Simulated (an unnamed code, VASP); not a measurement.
**CoSi: VASP beside the unnamed code**

```
Co Si
1.0
     4.38583    0.00000    0.00000
     0.00000    4.38583    0.00000
     0.00000    0.00000    4.38583
Co Si
4 4
Direct
  0.17197 0.17197 0.17197
  0.36408 0.84602 0.62070
  0.62070 0.36408 0.84602
  0.84602 0.62070 0.36408
  0.85203 0.85203 0.85203
  0.66181 0.14862 0.33172
  0.33172 0.66181 0.14862
  0.14862 0.33172 0.66181
```

Change from the starting cell: mode 10 (256.4 1/cm) frozen in, largest displacement +0.200 Å.

Alike in both runs: task single point; functional PBEsol; k mesh 10 × 10 × 10; occupations gaussian, width 0.15 eV; no spin polarisation.

|  | VASP | unnamed code |
| --- | --- | --- |
| version | VASP 6.6.1 | unnamed code |
| potentials or method | VASP PAW PBE potentials, release 64 (Co, Si) | scalar-relativistic, plane waves, PAW |
| plane-wave cutoff (eV) | 520 | 420 |
| valence electrons in the cell | 52 | 84 |

```tsv
	VASP	unnamed code	unnamed code less VASP
gap on the k mesh at the Fermi level (eV)	none	none	-
pressure (GPa)	3.4	3.1	-0.24
traceless stress, the component that is largest in VASP (GPa)	0.79	0.79	-0.003
rms of the force components (eV/Å)	0.801	0.796	-0.0048
```

VASP's potentials were made for PBE, not for PBEsol. Atom by atom the forces differ by 0.010 eV/Å (rms over components). A gap of «none» marks a metal or a gap that the smearing closes. With one functional, cell and mesh, what is left measures potentials, basis and numerics. VASP's potentials hold 52 valence electrons a cell and the unnamed code's 84, so a difference there can come from the potentials and not from the codes.

Cost of the runs:

- unnamed code: 36 s of wall time on 2 threads of an Arm Neoverse V2, started by `dft run input.yaml --threads 2 --pin off --max-ram 5120MiB --backend cpu --events-out ev --progress --plain --runs-dir out`.

Each run was timed once on a host shared with other jobs, which can slow it. A time includes anything else that the run computed. The unnamed code was a development build. These times show the scale of the cost.
